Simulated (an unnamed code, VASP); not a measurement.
# One calculation of HfO2, two programs

The input INCAR:

```
PREC = Accurate ; ENCUT = 520
EDIFF = 1E-6 ; ISMEAR = 0
SIGMA = 0.05 ; LREAL = False
LASPH = True ; NELM = 80
ALGO = Normal ; ISIF = 2
LWAVE = False ; LCHARG = False
GGA = PE ; NBANDS = 56
```

Contents of KPOINTS:

```
regular mesh
0
Gamma
  6 6 6
```

File POSCAR:

```
HfO2
1.0
    5.0976115212      0.0000000000      0.0000000000
    0.0000000000     -5.0976115212      0.0000000000
    0.0000000000      0.0000000000     -5.0976115212
Hf O
4 8
Direct
   -0.0441383183      1.0000000000      1.0000000000
    0.5000000000      0.5000000000      1.0000000000
    0.5000000000      1.0000000000      0.5000000000
    0.0000000000      0.5000000000      0.5000000000
    0.2500000000      0.2500000000      0.2500000000
    0.7500000000      0.7500000000      0.2500000000
    0.7500000000      0.2500000000      0.7500000000
    0.2500000000      0.7500000000      0.7500000000
    0.7500000000      0.7500000000      0.7500000000
    0.2500000000      0.2500000000      0.7500000000
    0.2500000000      0.7500000000      0.2500000000
    0.7500000000      0.2500000000      0.2500000000
```

Input for the unnamed code:

```yaml
crystal:
  lattice:
    - [5.0976115212, 0.0, 0.0]
    - [0.0, -5.0976115212, 0.0]
    - [0.0, 0.0, -5.0976115212]
  atoms:
    - { symbol: Hf, position: [-0.0441383183, 1.0, 1.0] }
    - { symbol: Hf, position: [0.5, 0.5, 1.0] }
    - { symbol: Hf, position: [0.5, 1.0, 0.5] }
    - { symbol: Hf, position: [0.0, 0.5, 0.5] }
    - { symbol: O, position: [0.25, 0.25, 0.25] }
    - { symbol: O, position: [0.75, 0.75, 0.25] }
    - { symbol: O, position: [0.75, 0.25, 0.75] }
    - { symbol: O, position: [0.25, 0.75, 0.75] }
    - { symbol: O, position: [0.75, 0.75, 0.75] }
    - { symbol: O, position: [0.25, 0.25, 0.75] }
    - { symbol: O, position: [0.25, 0.75, 0.25] }
    - { symbol: O, position: [0.75, 0.25, 0.25] }
basis:
  ecutwfc: 420
kpoints:
  mp_grid: { grid: [6, 6, 6] }
hamiltonian:
  xc: pbe
scf:
  occupations: { method: gaussian, width: 0.05 }
output:
  forces: true
  stress: true
  eigenvalues: true
```

Alike in both runs: task single point; functional PBE; k mesh 6 × 6 × 6; occupations gaussian, width 0.05 eV; no spin polarisation.

```csv
,VASP,unnamed code
version,VASP 6.6.1,unnamed code
potentials or method,"VASP PAW PBE potentials, release 64 (Hf_pv, O)","scalar-relativistic, plane waves, PAW"
plane-wave cutoff (eV),520,420
valence electrons in the cell,88,152
```

|  | VASP | unnamed code | unnamed code less VASP |
| --- | --- | --- | --- |
| gap on the k mesh at the Fermi level (eV) | 3.37 | 3.38 | +0.010 |
| least direct gap on the mesh (eV) | 3.37 | 3.38 | +0.010 |
| pressure (GPa) | -2.1 | 1.5 | +3.59 |
| traceless stress, the component that is largest in VASP (GPa) | -0.55 | -0.59 | -0.045 |
| rms of the force components (eV/Å) | 0.796 | 0.807 | +0.0104 |

Atom by atom the forces differ by 0.020 eV/Å (rms over components). With one functional, cell and mesh, what is left measures potentials, basis and numerics. VASP's potentials hold 88 valence electrons a cell and the unnamed code's 152, so a difference there can come from the potentials and not from the codes.

Spin-orbit coupling is off throughout.

Run times:

|  | unnamed code | VASP |
| --- | --- | --- |
| wall time | 41 s | not given |
| run on | 1 thread | 1 core |
| processor | Intel Xeon Platinum 8259CL (Skylake/Cascade Lake) | Intel Xeon Platinum 8259CL (Skylake/Cascade Lake) |
| launch command | `dft run input.yaml --threads 1 --pin off --max-ram 2560MiB --backend cpu --events-out ev --progress --plain --runs-dir out` | `mpirun -np 1 vasp_std > vasp.out` |

Each time is that of a single run on a host shared with other jobs, which can slow it. A time includes anything else that the run computed. The unnamed code was a development build.
